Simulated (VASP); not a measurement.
# Si (Fd-3m) in VASP: further runs

Runs on Si. Level: PBE+D3(BJ). Tasks: relaxation of cell and atoms, single point.

All numbers are computed with VASP 6.6.1; they aren't measurements. Logs are shortened: lines on timing, memory, paths and dates and some standing lists are left out, and cuts for length are marked.

**1. The cell of the first run**

Symmetry: Fd-3m, No. 227, cubic system. Conventional cell: a = 5.421 Å, b = 5.421 Å, c = 5.421 Å, α = 90.00°, β = 90.00°, γ = 90.00°. Within 3.1 Å of Si (site symmetry -43m) lie 4 Si at 2.35 Å.

**2. Relaxation of cell and atoms, PBE+D3(BJ)**

File INCAR:

```
PREC = Accurate ; ENCUT = 500
EDIFF = 1E-7 ; ISMEAR = 0
SIGMA = 0.02 ; LREAL = F
LASPH = T ; NELM = 120
ALGO = Normal ; ISIF = 3
LWAVE = F ; LCHARG = F
GGA = PE ; IVDW = 12
IBRION = 2 ; NSW = 100
EDIFFG = -0.002 ; GGA_COMPAT = F
NELMIN = 4
```

File KPOINTS:

```
Automatic mesh
0
Gamma
  12 12 12
```

File POSCAR:

```
Si
1.0
    0.0000000000      2.7107482459      2.7107482459
    2.7107482459      0.0000000000      2.7107482459
    2.7107482459      2.7107482459      0.0000000000
Si
2
Direct
    0.5000000000      0.5000000000      0.5000000000
    0.7500000000      0.7500000000      0.7500000000
```

Potentials or basis: VASP PAW PBE potentials, release 64 (Si).

Started as:

```bash
> cat potpaw_PBE.64/Si/POTCAR > POTCAR
> mpirun -np 1 vasp_std > vasp.out
```

OUTCAR:

```text
PREC = Accurate
   ENCUT = 500
   EDIFF = 1E-7
   ISMEAR = 0
   LREAL = F
   LASPH = T
   NELM = 120
   ISIF = 3
   GGA = PE
   IVDW = 12
   IBRION = 2
   NSW = 100
   EDIFFG = -0.002
   NELMIN = 4
 IVDW          = 12

 ion  position               nearest neighbor table
   1  0.500  0.500  0.500-   2 2.35   2 2.35   2 2.35   2 2.35
   2  0.750  0.750  0.750-   1 2.35   1 2.35   1 2.35   1 2.35

  LATTYP: Found a face centered cubic cell.
 ALAT       =     5.4214964918

  Lattice vectors:

 A1 = (   0.0000000000,   2.7107482459,   2.7107482459)
 A2 = (   2.7107482459,   0.0000000000,   2.7107482459)
 A3 = (   2.7107482459,   2.7107482459,   0.0000000000)

Analysis of symmetry for initial positions (statically):
=====================================================================
 Subroutine PRICEL returns:
 Original cell was already a primitive cell.

 Routine SETGRP: Setting up the symmetry group for a
 face centered cubic supercell.

 Subroutine GETGRP returns: Found 48 space group operations
 (whereof 24 operations were pure point group operations)
 out of a pool of 48 trial point group operations.

The static configuration has the point symmetry T_d .
 The point group associated with its full space group is O_h .

Analysis of symmetry for dynamics (positions and initial velocities):
=====================================================================
 Subroutine PRICEL returns:
 Original cell was already a primitive cell.

 Routine SETGRP: Setting up the symmetry group for a
 face centered cubic supercell.

 Subroutine GETGRP returns: Found 48 space group operations
 (whereof 24 operations were pure point group operations)
 out of a pool of 48 trial point group operations.

The dynamic configuration has the point symmetry T_d .
 The point group associated with its full space group is O_h .

 Subroutine INISYM returns: Found 48 space group operations
 (whereof 24 operations are pure point group operations),
 and found     1 'primitive' translations

----------------------------------------------------------------------------------------

                                     Primitive cell

  volume of cell :      39.8380

  direct lattice vectors                    reciprocal lattice vectors
     0.000000000  2.710748246  2.710748246    -0.184450917  0.184450917  0.184450917
     2.710748246  0.000000000  2.710748246     0.184450917 -0.184450917  0.184450917
     2.710748246  2.710748246  0.000000000     0.184450917  0.184450917 -0.184450917

  length of vectors
     3.833576934  3.833576934  3.833576934     0.319478360  0.319478360  0.319478360

  position of ions in fractional coordinates (direct lattice)
     0.500000000  0.500000000  0.500000000
     0.750000000  0.750000000  0.750000000

  ion indices of the primitive-cell ions
   primitive index   ion index
                 1           1
                 2           2

----------------------------------------------------------------------------------------

 KPOINTS: Automatic mesh

Automatic generation of k-mesh.
 Grid dimensions read from file:
 generate k-points for:   12   12   12

 Generating k-lattice:

  Cartesian coordinates                     Fractional coordinates (reciprocal lattice)
    -0.015370910  0.015370910  0.015370910     0.083333333  0.000000000  0.000000000
     0.015370910 -0.015370910  0.015370910     0.000000000  0.083333333  0.000000000
     0.015370910  0.015370910 -0.015370910     0.000000000  0.000000000  0.083333333

  Length of vectors
     0.026623197  0.026623197  0.026623197

  Shift w.r.t. Gamma in fractional coordinates (k-lattice)
     0.000000000  0.000000000  0.000000000

 Subroutine IBZKPT returns following result:
 ===========================================

 Found     72 irreducible k-points:

 Following reciprocal coordinates:
            Coordinates               Weight
  0.000000  0.000000  0.000000      1.000000
  0.083333  0.000000  0.000000      8.000000
  0.166667  0.000000  0.000000      8.000000
  0.250000  0.000000  0.000000      8.000000
  0.333333  0.000000  0.000000      8.000000
  0.416667  0.000000  0.000000      8.000000
[... 16 lines left out ...]
  0.500000  0.166667  0.000000     24.000000
 -0.416667  0.166667  0.000000     24.000000
 [... further k-points ...]
   k-points           NKPTS =     72   k-points in BZ     NKDIM =     72   number of bands    NBANDS=      8
   number of dos      NEDOS =    301   number of ions     NIONS =      2
   total plane-waves  NPLWV =  21952
   dimension x,y,z NGX =    28 NGY =   28 NGZ =   28
   dimension x,y,z NGXF=    56 NGYF=   56 NGZF=   56
   ions per type =               2
   NGX,Y,Z   is equivalent  to a cutoff of  12.14, 12.14, 12.14 a.u.
   NGXF,Y,Z  is equivalent  to a cutoff of  24.28, 24.28, 24.28 a.u.
 SYSTEM =  unknown system
   PREC   = accura    normal or accurate (medium, high low for compatibility)
   ISTART =      0    job   : 0-new  1-cont  2-samecut
   ICHARG =      2    charge: 1-file 2-atom 10-const
   ISPIN  =      1    spin polarized calculation?
   LNONCOLLINEAR =      F non collinear calculations
   LSORBIT =      F    spin-orbit coupling
   LASPH  =      T    aspherical Exc in radial PAW
   ENCUT  =  500.0 eV  36.75 Ry    6.06 a.u.   6.99  6.99  6.99*2*pi/ulx,y,z
   NELM   =    120;   NELMIN=  4; NELMDL= -5     # of ELM steps
   EDIFF  = 0.1E-06   stopping-criterion for ELM
   LREAL  =      F    real-space projection
   EDIFFG = -.2E-02   stopping-criterion for IOM
   NSW    =    100    number of steps for IOM
   IBRION =      2    ionic relax: 0-MD 1-quasi-New 2-CG
   NFREE  =      1    steps in history (QN), initial steepest desc. (CG)
   ISIF   =      3    stress and relaxation
   ISYM   =      2    0-nonsym 1-usesym 2-fastsym
   POTIM  = 0.5000    time-step for ionic-motion
   TEBEG  =    0.0;   TEEND  =   0.0 temperature during run
   PSTRESS=    0.0 pullay stress
   NELECT =       8.0000    total number of electrons
   NUPDOWN=      -1.0000    fix difference up-down
   EMIN   =  10.00;   EMAX   =-10.00  energy-range for DOS
   EFERMI =   0.00;   METHOD = LEGACY
   ISMEAR =     0;   SIGMA  =   0.02  broadening in eV -4-tet -1-fermi 0-gaus
   EFERMI_NEDOS =   21; number of points for ismear=-14 and -15
   IALGO  =     38    algorithm
   IMIX   =      4    mixing-type and parameters
     AMIX     =   0.40;   BMIX     =  1.00
     AMIX_MAG =   1.60;   BMIX_MAG =  1.00
  volume/ion in A,a.u.               =      19.92       134.42
  Fermi-wavevector in a.u.,A,eV,Ry     =   0.958677  1.811637 12.504592  0.919062
  Thomas-Fermi vector in A             =   2.087806
   LORBIT       =      0    0 simple, 1 ext, 2 COOP (PROOUT), +10 PAW based schemes
   GGA     = PE    functional components
   LHFCALC =     F    Hartree Fock is set to
   AEXX    =    0.0000 exact exchange contribution
   IVDW    =    12    specifies the selected vdW correction
   LEPSILON=     F    determine dielectric tensor
   LRPA    =     F    only Hartree local field effects (RPA)
 conjugate gradient relaxation of ions
 non-spin polarized calculation
 Gauss-broadening in eV      SIGMA  =   0.02
  energy-cutoff  :      500.00
  volume of cell :       39.84
 maximum number of plane-waves:      1036
   NGX = 13   NGY = 13   NGZ = 13

--------------------------------------- Ionic step        1  -------------------------------------------

 number of electron       8.0000001 magnetization

 Free energy of the ion-electron system (eV)
  ---------------------------------------------------
  ext. energy  EPLUGINS =         0.00000000
  ---------------------------------------------------
  free energy    TOTEN  =       -10.84191658 eV

  energy without entropy =      -10.84191658  energy(sigma->0) =      -10.84191658

------------------------ aborting loop because EDIFF is reached ----------------------------------------

 Edisp (eV)   -0.63149

 E8    (eV) :    -0.2619

  FORCE on cell =-STRESS in cart. coord.  units (eV):
  Direction    XX          YY          ZZ          XY          YZ          ZX
  --------------------------------------------------------------------------------------
  -------------------------------------------------------------------------------------
  Total      -0.02093    -0.02093    -0.02093    -0.00000     0.00000    -0.00000
  in kB      -0.84185    -0.84185    -0.84185    -0.00000     0.00000    -0.00000
  external pressure =       -0.84 kB  Pullay stress =        0.00 kB

 VOLUME and BASIS-vectors are now :
 -----------------------------------------------------------------------------
  energy-cutoff  :      500.00
  volume of cell :       39.84
      direct lattice vectors                 reciprocal lattice vectors
     0.000000000  2.710748246  2.710748246    -0.184450917  0.184450917  0.184450917
     2.710748246  0.000000000  2.710748246     0.184450917 -0.184450917  0.184450917
     2.710748246  2.710748246  0.000000000     0.184450917  0.184450917 -0.184450917
[... 41 lines left out ...]
 POSITION                                       TOTAL-FORCE (eV/Angst)
 -----------------------------------------------------------------------------------
      2.70938      2.70938      2.70938         0.000000      0.000000      0.000000
      4.06407      4.06407      4.06407        -0.000000     -0.000000     -0.000000
 -----------------------------------------------------------------------------------
    total drift:                                0.000000      0.000000     -0.000000

  FREE ENERGIE OF THE ION-ELECTRON SYSTEM (eV)
  ---------------------------------------------------
  free  energy   TOTEN  =       -11.4734175469 eV

  energy  without entropy=      -11.4734175469  energy(sigma->0) =      -11.47341755

--------------------------------------- Ionic step        3  -------------------------------------------

 number of electron       8.0000001 magnetization

 Free energy of the ion-electron system (eV)
  ---------------------------------------------------
  ext. energy  EPLUGINS =         0.00000000
  ---------------------------------------------------
  free energy    TOTEN  =       -10.84131417 eV

  energy without entropy =      -10.84131417  energy(sigma->0) =      -10.84131417

 E-fermi :   6.0310     XC(G=0):  -9.4329

 val. band max:        5.8872541996   @ k =   0.0000   0.0000   0.0000
 cond. band min:       6.4492497295   @ k =   0.4167   0.4167   0.0000
 fundamental gap:      0.5619955299
 Fermi energy:         6.0310270786

 k-point     1 :       0.0000    0.0000    0.0000
  band No.  band energies     occupation
      1      -6.1119      2.00000
      2       5.8873      2.00000
      3       5.8873      2.00000
      4       5.8873      2.00000
      5       8.4555      0.00000
      6       8.4555      0.00000
      7       8.4555      0.00000
      8       9.3313      0.00000

 k-point     2 :       0.0833    0.0000    0.0000
  band No.  band energies     occupation
      1      -6.0204      2.00000
      2       5.0297      2.00000
      3       5.7429      2.00000
      4       5.7429      2.00000
      5       8.5102      0.00000
      6       8.6681      0.00000
      7       8.6681      0.00000
      8       9.9819      0.00000
[... 221 lines left out ...]
 k-point    23 :       0.5000    0.1667    0.0000
  band No.  band energies     occupation
      1      -3.6059      2.00000
      2      -0.7374      2.00000
      3       3.1011      2.00000
      4       4.1037      2.00000
      5       7.9312      0.00000
      6      10.0208      0.00000
      7      10.5146      0.00000
      8      12.3266      0.00000

 k-point    24 :      -0.4167    0.1667    0.0000
  band No.  band energies     occupation
      1      -3.4903      2.00000
      2      -0.8986      2.00000
      3       2.8856      2.00000
      4       4.2889      2.00000
      5       8.0790      0.00000
      6       9.9710      0.00000
      7      10.2872      0.00000
      8      13.8903      0.00000

 [... further k-points ...]

------------------------ aborting loop because EDIFF is reached ----------------------------------------

 Edisp (eV)   -0.63211

 E8    (eV) :    -0.2621

  FORCE on cell =-STRESS in cart. coord.  units (eV):
  Direction    XX          YY          ZZ          XY          YZ          ZX
  --------------------------------------------------------------------------------------
  -------------------------------------------------------------------------------------
  Total       0.00144     0.00144     0.00144    -0.00000    -0.00000    -0.00000
  in kB       0.05801     0.05801     0.05801    -0.00000    -0.00000    -0.00000
  external pressure =        0.06 kB  Pullay stress =        0.00 kB

 VOLUME and BASIS-vectors are now :
 -----------------------------------------------------------------------------
  energy-cutoff  :      500.00
  volume of cell :       39.80
      direct lattice vectors                 reciprocal lattice vectors
     0.000000000  2.709866082  2.709866082    -0.184510963  0.184510963  0.184510963
     2.709866082  0.000000000  2.709866082     0.184510963 -0.184510963  0.184510963
     2.709866082  2.709866082 -0.000000000     0.184510963  0.184510963 -0.184510963

 POSITION                                       TOTAL-FORCE (eV/Angst)
 -----------------------------------------------------------------------------------
      2.70987      2.70987      2.70987         0.000000     -0.000000      0.000000
      4.06480      4.06480      4.06480        -0.000000      0.000000     -0.000000
 -----------------------------------------------------------------------------------
    total drift:                               -0.000000      0.000000     -0.000000

  FREE ENERGIE OF THE ION-ELECTRON SYSTEM (eV)
  ---------------------------------------------------
  free  energy   TOTEN  =       -11.4734213977 eV

  energy  without entropy=      -11.4734213977  energy(sigma->0) =      -11.47342140

 reached required accuracy - stopping structural energy minimisation
```

It took 23 s on 1 thread of Intel Xeon (Emerald Rapids), shared host; peak memory 0.16 GiB.

What came out:

```
Free energy                           : -11.4734 eV
Relaxed volume                        : 19.90 Å³/atom
Relaxed cell                          : a = 3.832 Å, b = 3.832 Å, c = 3.832 Å, α = 60.00°, β = 60.00°, γ = 60.00°
Space group after relaxing (to 0.1 Å) : Fd-3m (No. 227)
Energy gained by relaxing             : 0.0 meV/atom
Ionic steps                           : 3
Pressure after relaxing               : 0.0 GPa
Band gap on the k mesh                : 0.56 eV (least direct gap 2.57 eV)
Dispersion energy per atom            : -0.316 eV
```

Final structure:
```
CELL_PARAMETERS angstrom
0.00000 2.70987 2.70987
2.70987 0.00000 2.70987
2.70987 2.70987 0.00000
ATOMIC_POSITIONS crystal
Si 0.50000 0.50000 0.50000
Si 0.75000 0.75000 0.75000
```

Levels at points of the mesh, in eV from the valence-band top:
| k point | band 1 | band 2 | band 3 | band 4 | band 5 | band 6 | band 7 | band 8 |
| --- | --- | --- | --- | --- | --- | --- | --- | --- |
| (0.00, 0.00, 0.00) | -12.00 | 0.00 | 0.00 | 0.00 | 2.57 | 2.57 | 2.57 | 3.44 |
| (0.50, 0.00, 0.00) | -9.65 | -6.99 | -1.20 | -1.20 | 1.56 | 3.34 | 3.34 | 7.74 |
| (0.50, 0.50, 0.00) | -7.83 | -7.83 | -2.86 | -2.86 | 0.70 | 0.70 | 10.17 | 10.17 |

(Continued in part 2 of 2.)
